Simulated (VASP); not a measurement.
Set up this calculation in VASP 6.6.1, as the native input.

```
Task                   : single point
Functional             : PBE
Potentials or basis    : VASP PAW PBE potentials, release 64 (Ca_sv, Ga_d, F)
Cutoff                 : 520 eV
k mesh                 : 4 × 6 × 6
Occupations            : gaussian, width 0.02 eV
Spin                   : no spin polarisation
Dipole correction      : no
Further INCAR settings : ALGO = Normal; EDIFF = 1e-06; NBANDS = 55
```

The structure of CaGaF3 lies in POSCAR:

```
CaGaF3
1.0
    6.4076261688      0.0000000000      0.0000000000
    0.0000000000      5.3068582050      0.0000000000
    0.0000000000      0.0000000000      5.2230792183
Ca Ga F
2 2 6
Direct
    0.5000000000      0.4777698204      0.0513528236
    0.0000000000      0.5222301796      0.5513528236
    0.0000000000      0.0260189722      0.1414295623
    0.5000000000      0.9739810278      0.6414295623
    0.7156907498      0.6696956408      0.7566583604
    0.7843092502      0.3303043592      0.2566583604
    0.0000000000      0.1791320296      0.7943090346
    0.2156907498      0.3303043592      0.2566583604
    0.2843092502      0.6696956408      0.7566583604
    0.5000000000      0.8208679704      0.2943090346
```

One way to write it, as run:

INCAR

```
SYSTEM = CaGaF3
PREC     = Accurate       ! precision mode
ENCUT    = 520            ! plane-wave cutoff, eV
EDIFF    = 1E-6           ! SCF threshold, eV
ISMEAR   = 0              ! smearing method
SIGMA    = 0.02           ! smearing width, eV
LREAL    = .False.        ! projectors in reciprocal space
LASPH    = .True.         ! aspherical terms in the spheres
NELM     = 60             ! most SCF steps
ALGO     = Normal         ! electronic algorithm
ISIF     = 2              ! what is computed and relaxed
LWAVE    = .False.        ! write WAVECAR
LCHARG   = .False.        ! write CHGCAR
GGA      = PE             ! functional
NBANDS   = 55             ! bands
```

KPOINTS

```
Automatic mesh
0
Gamma
  4 6 6
  0 0 0
```

Potentials or basis: VASP PAW PBE potentials, release 64 (Ca_sv, Ga_d, F).

The run is started by

```console
$ cat potpaw_PBE.64/Ca_sv/POTCAR potpaw_PBE.64/Ga_d/POTCAR potpaw_PBE.64/F/POTCAR > POTCAR
$ mpirun -np 1 vasp_std > vasp.out
```

It gave:

The pressure is 0.2 GPa, the largest force is 0.102 eV/Å and the band gap on the k mesh is 3.58 eV (least direct gap 3.82 eV).

It took 13 min on 1 thread of Intel Xeon 8259CL, on a shared host, peak memory 0.51 GiB.
